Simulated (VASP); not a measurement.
Rb4O:

```
CELL_PARAMETERS angstrom
-3.99095 3.99095 2.49395
3.99095 -3.99095 2.49395
3.99095 3.99095 -2.49395
ATOMIC_POSITIONS crystal
Rb 0.59819 0.80284 0.40103
Rb 0.80284 0.40181 0.20465
Rb 0.19716 0.59819 0.79535
Rb 0.40181 0.19716 0.59897
O 0.00000 0.00000 0.00000
```

The cell was generated, and may not be a known phase.

```yaml
Program: VASP 6.6.1
Task: relaxation of cell and atoms
Functional: PBE
Potentials_or_basis: VASP PAW PBE potentials, release 64 (Rb_sv, O)
Cutoff: 600 eV
k_mesh: 4 × 4 × 4
Occupations: gaussian, width 0.1 eV
Spin: no spin polarisation
```

At the start: pressure 5.6 GPa; volume 31.78 Å³/atom.

Task: How do energy, volume and symmetry change on relaxing?

Result: Over 41 steps the energy falls by 776.6 meV/atom and the volume is 44.22 Å³/atom (+39.1 %); space group I4/m (No. 87, to 0.1 Å) before and after.

Step by step:
```tsv
step	energy change (eV)	largest force (eV/Å)	pressure (GPa)	volume (Å³)
1	0.0000	1.4015	5.59	158.89
3	-1.6596	0.3009	-0.11	238.81
5	-1.6657	0.2585	-0.30	245.16
7	-1.7945	0.2797	-0.11	232.21
9	-1.5815	1.5248	3.20	173.57
11	-1.9734	0.6557	0.61	205.41
13	-2.2425	0.8387	0.83	199.02
15	-1.5879	0.8996	8.29	163.86
17	-2.6700	0.5539	3.60	178.17
19	-2.7783	0.5684	3.04	182.85
21	-3.0066	0.3864	2.61	194.75
23	-3.2279	0.4481	-1.36	257.61
25	-3.3459	0.3749	-0.21	234.39
27	-3.3993	0.2743	-0.05	237.32
29	-3.5086	0.2591	-0.12	238.15
31	-3.5557	0.1039	-0.71	240.49
33	-3.6622	0.2413	-0.24	237.14
35	-3.7648	0.4984	1.28	214.24
37	-3.8324	0.2964	0.96	213.64
39	-3.8663	0.0291	0.58	212.85
41	-3.8828	0.0075	0.06	221.09
```

Final structure:
```
CELL_PARAMETERS angstrom
-5.37635 5.37635 1.91218
5.37635 -5.37635 1.91218
5.37635 5.37635 -1.91218
ATOMIC_POSITIONS crystal
Rb 0.51193 0.71524 0.22717
Rb 0.71524 0.48807 0.20331
Rb 0.28476 0.51193 0.79669
Rb 0.48807 0.28476 0.77283
O 0.00000 0.00000 0.00000
```

Caveat: the k points lie up to 0.44 Å⁻¹ apart in the final cell, too coarse for converged energies and pressures of a metal; the volume moved by over 15 % at a fixed basis, so the end points are rough.

The PBE cell relaxation behind this (5 atoms in its input) took 61 min (wall time) on one MPI rank of Intel Xeon Platinum 8259CL (Skylake/Cascade Lake). The command was `mpirun -np 1 vasp_std > vasp.out`. The host was shared with other jobs.
